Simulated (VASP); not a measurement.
Here is a VASP 6.6.1 calculation.

The input INCAR:

```
ALGO = Normal
EDIFF = 1E-6
ENCUT = 600
GGA = PE
GGA_COMPAT = F
ISIF = 2
ISMEAR = 0
LASPH = T
LCHARG = T
LELF = T
LREAL = F
LVHAR = T
LWAVE = F
NBANDS = 19
NELM = 120
PREC = Accurate
SIGMA = 0.05
```

KPOINTS

```
k-points
0
Gamma
  8 8 8
```

The input POSCAR:

```
ZrO2
1.0
    0.0000000000      2.5350000000      2.5350000000
    2.5350000000      0.0000000000      2.5350000000
    2.5350000000      2.5350000000      0.0000000000
Zr O
1 2
Direct
   -0.0010377716     -0.0010377716      0.0010377716
    0.2529585799      0.2529585799      0.2470414201
    0.7529585799      0.7529585799      0.7470414201
```

Potentials or basis: VASP PAW PBE potentials, release 64 (Zr_sv, O).

Launch:

```bash
$ cat potpaw_PBE.64/Zr_sv/POTCAR potpaw_PBE.64/O/POTCAR > POTCAR
$ mpirun -np 1 vasp_std > vasp.out
```

(1) What does it give for the pressure?

(2) What does it give for the band gap on the k mesh?

Results:

(1) 6.9 GPa.

(2) 3.39 eV (least direct gap 3.84 eV).

Caveat: the cell differs from its parent crystal (atoms displaced along a vibrational mode); the cell stands under pressure.

Time and hardware: the PBE single point behind this (3 atoms in its input) took 50 s of wall time on one MPI rank of Intel Xeon 8259CL. The host was shared with other jobs, which can slow a run.
